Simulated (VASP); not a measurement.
# FeSi2 (P4/mmm) in VASP: further runs, part 2 of 2

VASP 6.6.1.

## (3) Relaxation of the atoms, PBEsol (equal strain along all axes, cell held: -1.0 %)

The input, INCAR:

```
ALGO = Normal
EDIFF = 1E-6
EDIFFG = -0.008
ENCUT = 520
GGA = PS
IBRION = 2
ISIF = 2
ISMEAR = 0
LASPH = True
LCHARG = False
LREAL = False
LWAVE = False
NELM = 60
NSW = 60
PREC = Accurate
SIGMA = 0.1
```

The input, KPOINTS:

```
k-points
0
Gamma
  16 16 8
```

The input, POSCAR:

```
FeSi2
1.0
    2.6495187572      0.0000000000      0.0000000000
    0.0000000000      2.6495187572      0.0000000000
    0.0000000000      0.0000000000      5.0552987483
Fe Si
1 2
Direct
    0.0000000000      0.0000000000      0.0000000000
    0.5000000000      0.5000000000      0.2719321965
    0.5000000000      0.5000000000      0.7280678035
```

Potentials or basis: VASP PAW PBE potentials, release 64 (Fe, Si).

On the command line:

```console
$ cat potpaw_PBE.64/Fe/POTCAR potpaw_PBE.64/Si/POTCAR > POTCAR
$ mpirun -np 1 vasp_std > vasp.out
```

OUTCAR:

```text
EDIFF = 1E-6
   EDIFFG = -0.008
   ENCUT = 520
   GGA = PS
   IBRION = 2
   ISIF = 2
   ISMEAR = 0
   LASPH = True
   LREAL = False
   NELM = 60
   NSW = 60
   PREC = Accurate

 ion  position               nearest neighbor table
   1  0.000  0.000  0.000-   2 2.32   3 2.32   2 2.32   3 2.32   2 2.32   3 2.32   2 2.32   3 2.32

   2  0.500  0.500  0.272-   3 2.31   1 2.32   1 2.32   1 2.32   1 2.32   3 2.75
   3  0.500  0.500  0.728-   2 2.31   1 2.32   1 2.32   1 2.32   1 2.32   2 2.75

  LATTYP: Found a simple tetragonal cell.
 ALAT       =     2.6495187572
 C/A-ratio  =     1.9080064010

  Lattice vectors:

 A1 = (   2.6495187572,   0.0000000000,   0.0000000000)
 A2 = (   0.0000000000,   2.6495187572,   0.0000000000)
 A3 = (   0.0000000000,   0.0000000000,   5.0552987483)

Analysis of symmetry for initial positions (statically):
=====================================================================
 Subroutine PRICEL returns:
 Original cell was already a primitive cell.

 Routine SETGRP: Setting up the symmetry group for a
 simple tetragonal supercell.

 Subroutine GETGRP returns: Found 16 space group operations
 (whereof 16 operations were pure point group operations)
 out of a pool of 16 trial point group operations.

The static configuration has the point symmetry D_4h.

Analysis of symmetry for dynamics (positions and initial velocities):
=====================================================================
 Subroutine PRICEL returns:
 Original cell was already a primitive cell.

 Routine SETGRP: Setting up the symmetry group for a
 simple tetragonal supercell.

 Subroutine GETGRP returns: Found 16 space group operations
 (whereof 16 operations were pure point group operations)
 out of a pool of 16 trial point group operations.

The dynamic configuration has the point symmetry D_4h.

 Subroutine INISYM returns: Found 16 space group operations
 (whereof 16 operations are pure point group operations),
 and found     1 'primitive' translations

----------------------------------------------------------------------------------------

                                     Primitive cell

  volume of cell :      35.4879

  direct lattice vectors                    reciprocal lattice vectors
     2.649518757  0.000000000  0.000000000     0.377427032  0.000000000  0.000000000
     0.000000000  2.649518757  0.000000000     0.000000000  0.377427032  0.000000000
     0.000000000  0.000000000  5.055298748     0.000000000  0.000000000  0.197812246

  length of vectors
     2.649518757  2.649518757  5.055298748     0.377427032  0.377427032  0.197812246

  position of ions in fractional coordinates (direct lattice)
     0.000000000  0.000000000  0.000000000
     0.500000000  0.500000000  0.271932197
     0.500000000  0.500000000  0.728067803

  ion indices of the primitive-cell ions
   primitive index   ion index
                 1           1
                 2           2
                 3           3

----------------------------------------------------------------------------------------

 KPOINTS: k-points

Automatic generation of k-mesh.
 Grid dimensions read from file:
 generate k-points for:   16   16    8

 Generating k-lattice:

  Cartesian coordinates                     Fractional coordinates (reciprocal lattice)
[... 54 lines left out ...]
   ISPIN  =      1    spin polarized calculation?
   LNONCOLLINEAR =      F non collinear calculations
   LSORBIT =      F    spin-orbit coupling
   LASPH  =      T    aspherical Exc in radial PAW
   ENCUT  =  520.0 eV  38.22 Ry    6.18 a.u.   4.93  4.93  9.40*2*pi/ulx,y,z
   NELM   =     60;   NELMIN=  2; NELMDL= -5     # of ELM steps
   EDIFF  = 0.1E-05   stopping-criterion for ELM
   LREAL  =      F    real-space projection
   EDIFFG = -.8E-02   stopping-criterion for IOM
   NSW    =     60    number of steps for IOM
   IBRION =      2    ionic relax: 0-MD 1-quasi-New 2-CG
   NFREE  =      1    steps in history (QN), initial steepest desc. (CG)
   ISIF   =      2    stress and relaxation
   ISYM   =      2    0-nonsym 1-usesym 2-fastsym
   POTIM  = 0.5000    time-step for ionic-motion
   TEBEG  =    0.0;   TEEND  =   0.0 temperature during run
   PSTRESS=    0.0 pullay stress
   NELECT =      16.0000    total number of electrons
   NUPDOWN=      -1.0000    fix difference up-down
   EMIN   =  10.00;   EMAX   =-10.00  energy-range for DOS
   EFERMI =   0.00;   METHOD = LEGACY
   ISMEAR =     0;   SIGMA  =   0.10  broadening in eV -4-tet -1-fermi 0-gaus
   EFERMI_NEDOS =   21; number of points for ismear=-14 and -15
   IALGO  =     38    algorithm
   IMIX   =      4    mixing-type and parameters
     AMIX     =   0.40;   BMIX     =  1.00
     AMIX_MAG =   1.60;   BMIX_MAG =  1.00
  volume/ion in A,a.u.               =      11.83        79.83
  Fermi-wavevector in a.u.,A,eV,Ry     =   1.255320  2.372211 21.440456  1.575829
  Thomas-Fermi vector in A             =   2.389083
   LORBIT       =      0    0 simple, 1 ext, 2 COOP (PROOUT), +10 PAW based schemes
   GGA     = PS    functional components
   LHFCALC =     F    Hartree Fock is set to
   AEXX    =    0.0000 exact exchange contribution
   IVDW    =     0    specifies the selected vdW correction
   LEPSILON=     F    determine dielectric tensor
   LRPA    =     F    only Hartree local field effects (RPA)
 conjugate gradient relaxation of ions
 non-spin polarized calculation
 Gauss-broadening in eV      SIGMA  =   0.10
  energy-cutoff  :      520.00
  volume of cell :       35.49
 maximum number of plane-waves:       992
 NGX is ok and might be reduce to    20
   NGX =  9   NGY =  9   NGZ = 19

--------------------------------------- Ionic step        1  -------------------------------------------

 number of electron      16.0000005 magnetization

 Free energy of the ion-electron system (eV)
  ---------------------------------------------------
  ext. energy  EPLUGINS =         0.00000000
  ---------------------------------------------------
  free energy    TOTEN  =       -21.92912061 eV

  energy without entropy =      -21.92434950  energy(sigma->0) =      -21.92673505

------------------------ aborting loop because EDIFF is reached ----------------------------------------

  FORCE on cell =-STRESS in cart. coord.  units (eV):
  Direction    XX          YY          ZZ          XY          YZ          ZX
  --------------------------------------------------------------------------------------
  -------------------------------------------------------------------------------------
  Total        1.4870297      1.4870297      1.7493993     -0.0000000      0.0000000     -0.0000000
  in kB       67.1350649     67.1350649     78.9802881     -0.0000000      0.0000000     -0.0000000
  external PRESSURE =      71.0834727 kB  Pullay stress =       0.0000000 kB
[... 61 lines left out ...]
--------------------------------------- Ionic step        3  -------------------------------------------

 number of electron      16.0000005 magnetization

 Free energy of the ion-electron system (eV)
  ---------------------------------------------------
  ext. energy  EPLUGINS =         0.00000000
  ---------------------------------------------------
  free energy    TOTEN  =       -21.92982889 eV

  energy without entropy =      -21.92506387  energy(sigma->0) =      -21.92744638

 E-fermi :  10.4399     XC(G=0): -12.2664

 val. band max:       10.4360437596   @ k =   0.4375   0.2500   0.0000
 cond. band min:      10.4530291747   @ k =   0.3750   0.1875   0.0000
 fundamental gap:      0.0169854151
 Fermi energy:        10.4399366126

 k-point     1 :       0.0000    0.0000    0.0000
  band No.  band energies     occupation
      1      -3.8319      2.00000
      2       1.1318      2.00000
      3       2.2014      2.00000
      4       6.6789      2.00000
      5       8.6820      2.00000
      6       8.8822      2.00000
      7       8.8822      2.00000
      8       9.8108      2.00000
      9      15.2110      0.00000
     10      15.2110      0.00000
     11      17.1994      0.00000
     12      17.6109      0.00000
[... 331 lines left out ...]
 k-point    24 :       0.5000    0.1250    0.0000
  band No.  band energies     occupation
      1       0.5793      2.00000
      2       2.5391      2.00000
      3       3.5686      2.00000
      4       5.7749      2.00000
      5       6.3826      2.00000
      6       7.3791      2.00000
      7       8.4432      2.00000
      8       9.6362      2.00000
      9      10.5314      0.19595
     10      12.1037      0.00000
     11      12.8513      0.00000
     12      15.8920      0.00000

 [... further k-points ...]

------------------------ aborting loop because EDIFF is reached ----------------------------------------

  FORCE on cell =-STRESS in cart. coord.  units (eV):
  Direction    XX          YY          ZZ          XY          YZ          ZX
  --------------------------------------------------------------------------------------
  -------------------------------------------------------------------------------------
  Total        1.4100596      1.4100596      1.7692054      0.0000000      0.0000000      0.0000000
  in kB       63.6600886     63.6600886     79.8744736      0.0000000      0.0000000      0.0000000
  external PRESSURE =      69.0648836 kB  Pullay stress =       0.0000000 kB
[... 18 lines left out ...]
  FREE ENERGIE OF THE ION-ELECTRON SYSTEM (eV)
  ---------------------------------------------------
  free  energy   TOTEN  =       -21.9298288936 eV

  energy  without entropy=      -21.9250638727  energy(sigma->0) =      -21.92744638

 reached required accuracy - stopping structural energy minimisation
```

OSZICAR:

```text
N       E                     dE             d eps       ncg     rms          rms(c)
DAV:   1     0.689286561820E+02    0.68929E+02   -0.72769E+03  5428   0.135E+03
DAV:   2    -0.191138413532E+02   -0.88042E+02   -0.80425E+02  5436   0.253E+02
[... 20 lines left out ...]
       N       E                     dE             d eps       ncg     rms          rms(c)
DAV:   1    -0.219298109247E+02   -0.36992E-03   -0.72459E-03  5768   0.681E-01    0.580E-02
DAV:   2    -0.219298898546E+02   -0.78930E-04   -0.79028E-04  7948   0.547E-01    0.880E-02
DAV:   3    -0.219298305777E+02    0.59277E-04   -0.17625E-04  7980   0.315E-01    0.303E-02
DAV:   4    -0.219298288501E+02    0.17276E-05   -0.12920E-05  6360   0.359E-02    0.659E-03
DAV:   5    -0.219298288936E+02   -0.43509E-07   -0.88325E-07  3204   0.999E-03
   3 F= -.21929829E+02 E0= -.21927446E+02  d E =-.708284E-03
```

CONTCAR:

```text
FeSi2
   1.00000000000000
     2.6495187572000001    0.0000000000000000    0.0000000000000000
     0.0000000000000000    2.6495187572000001    0.0000000000000000
     0.0000000000000000    0.0000000000000000    5.0552987483000003
  Fe              Si
     1     2
Direct
     0.0000000000000000    0.0000000000000000    0.0000000000000000
     0.5000000000000000    0.5000000000000000    0.2728092056829002
     0.5000000000000000    0.5000000000000000    0.7271907943170998

  0.00000000E+00  0.00000000E+00  0.00000000E+00
  0.00000000E+00  0.00000000E+00  0.00000000E+00
  0.00000000E+00  0.00000000E+00  0.00000000E+00
```

Run time: 3.1 min. Hardware: 1 thread of Oxide Virtual Turin-like, shared host; peak memory 0.19 GiB.

What came out:

```
Free energy               : -21.9298 eV
Energy gained by relaxing : 0.2 meV/atom
Ionic steps               : 3
Pressure after relaxing   : 6.9 GPa
Band gap on the k mesh    : zero (bands 8 and 9 overlap by 0.41 eV)
```

The path:
```tsv
step	energy change (eV)	largest force (eV/Å)	pressure (GPa)
1	0.0000	0.1597	7.11
2	-0.0003	0.1195	6.88
3	-0.0007	0.0002	6.91
```

Final structure:
```
CELL_PARAMETERS angstrom
2.64952 0.00000 0.00000
0.00000 2.64952 0.00000
0.00000 0.00000 5.05530
ATOMIC_POSITIONS crystal
Fe 0.00000 0.00000 0.00000
Si 0.50000 0.50000 0.27281
Si 0.50000 0.50000 0.72719
```

Levels at points of the mesh, in eV from the Fermi level:
| k point | band 5 | band 6 | band 7 | band 8 | band 9 | band 10 | band 11 | band 12 |
| --- | --- | --- | --- | --- | --- | --- | --- | --- |
| (0.00, 0.00, 0.00) | -1.76 | -1.56 | -1.56 | -0.63 | 4.77 | 4.77 | 6.76 | 7.17 |
| (0.50, 0.00, 0.00) | -3.90 | -3.36 | -2.14 | -1.13 | 0.10 | 1.64 | 2.34 | 7.99 |
| (0.50, 0.50, 0.00) | -4.56 | -3.29 | -2.40 | 0.21 | 0.84 | 2.64 | 2.94 | 2.94 |
| (0.00, 0.00, 0.50) | -2.44 | -1.60 | -1.60 | -0.63 | 2.67 | 6.00 | 6.00 | 6.34 |
| (0.50, 0.00, 0.50) | -3.31 | -2.56 | -2.13 | -1.14 | 0.67 | 2.52 | 4.90 | 5.11 |
| (0.50, 0.50, 0.50) | -3.32 | -3.32 | -1.89 | 0.21 | 0.31 | 0.31 | 1.01 | 3.18 |

Caveat: the cell differs from its parent crystal (equal strain along all axes, cell held: -1.0 %); the PAW data sets were made with another functional, which shifts forces and pressure a little; the run has no spin polarisation. Spin polarisation is off, so any magnetic state and its effect on volume and gap are missing.
